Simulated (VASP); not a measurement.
Here is a VASP 6.6.1 calculation.

Contents of INCAR:

```
  PREC = Accurate
  ENCUT = 600
  EDIFF = 1E-6
  ISMEAR = 0
  SIGMA = 0.2
  LREAL = False
  LASPH = True
  NELM = 120
  ALGO = Normal
  ISIF = 2
  LWAVE = False
  LCHARG = True
  GGA = PE
  LELF = True
  LVHAR = True
  NBANDS = 23
  GGA_COMPAT = False
```

KPOINTS

```
Automatic mesh
0
Gamma
  4 4 3
```

File POSCAR:

```
Si4C3
1.0
    4.4227813710      0.0000000000      0.0000000000
   -2.2113906855      3.8302410227      0.0000000000
    0.0000000000      0.0000000000      5.2319440300
Si C
4 3
Direct
    0.3333333333      0.6666666667      0.2370520748
    0.6666666667      0.3333333333      0.2370520748
    0.6666666667      0.3333333333      0.7629479252
    0.3333333333      0.6666666667      0.7629479252
    0.0000000000      0.0000000000      0.7486879206
    0.0000000000      0.0000000000      0.2513120794
    0.0000000000      0.0000000000      0.5000000000
```

Potentials or basis: VASP PAW PBE potentials, release 64 (Si, C).

Command:

```bash
$ cat potpaw_PBE.64/Si/POTCAR potpaw_PBE.64/C/POTCAR > POTCAR
$ mpirun -np 1 vasp_std > vasp.out
```

Question: Predict the largest force.

Answer: 0.047 eV/Å.

Question: Estimate the band gap on the k mesh.

Answer: Zero (bands 14 and 15 overlap by 2.09 eV).

Stress tensor (GPa, compression positive):
```
0.01 0.00 0.00
0.00 0.01 0.00
0.00 0.00 0.49
```

Caveat: the k points lie up to 0.41 Å⁻¹ apart, too coarse for converged energies and pressures of a metal.

Cost: the PBE single point behind this (7 atoms in its input) took 13 s of wall time on one MPI rank of Intel Xeon 8481C. The host was shared with other jobs.
